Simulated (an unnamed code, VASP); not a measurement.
Two plane-wave programs on TaN

```
Ta N
1.0
    -3.10359    0.00000    0.00000
    -1.55179   -2.68779    0.00000
    -1.16385   -0.67195   12.02010
Ta N
4 4
Cartesian
  -1.5518 -0.8959 11.0420
  -1.5518 -0.8959 5.0319
  -3.1036 -1.7919 2.0269
  -3.1036 -1.7919 8.0369
  -1.5518 -0.8959 0.9781
  -1.5518 -0.8959 6.9882
  -3.1036 -1.7919 3.9832
  -3.1036 -1.7919 9.9932
```

Alike in both runs: task single point; functional LDA; k mesh 14 × 14 × 4; occupations gaussian, width 0.15 eV; no spin polarisation.

```csv
,VASP,unnamed code
version,VASP 6.6.1,unnamed code
potentials or method,"VASP PAW LDA potentials, release 64 (Ta_pv, N)","scalar-relativistic, plane waves, PAW"
plane-wave cutoff (eV),520,520
valence electrons in the cell,64,72
```

|  | VASP | unnamed code | unnamed code less VASP |
| --- | --- | --- | --- |
| gap on the k mesh at the Fermi level (eV) | none | none | - |
| pressure (GPa) | -3.7 | -5.1 | -1.40 |
| traceless stress, the component that is largest in VASP (GPa) | -2.81 | -3.11 | -0.305 |
| rms of the force components (eV/Å) | 0.792 | 0.775 | -0.0166 |

LDA's correlation is that of Perdew and Zunger in VASP and of Perdew and Wang (1992) in the unnamed code. Atom by atom the forces differ by 0.021 eV/Å (rms over components). A gap of «none» marks a metal or a gap that the smearing closes. VASP's potentials hold 64 valence electrons a cell and the unnamed code's 72, so a difference there can come from the potentials and not from the codes.

Spin-orbit coupling is off throughout.

Cost of the runs:

|  | VASP | unnamed code |
| --- | --- | --- |
| wall time | not given | 17 s |
| run on | 1 core | 4 threads |
| processor | Intel Xeon 8259CL | Intel Xeon 6975P-C (Granite Rapids) |
| launch command | `mpirun -np 1 vasp_std > vasp.out` | `dft run input.yaml --threads 4 --pin off --max-ram 8192MiB --backend cpu --events-out ev --progress --plain --runs-dir out` |

Each run was timed once on a host shared with other jobs, which can slow it. A time includes anything else that the run computed. The unnamed code was a development build.
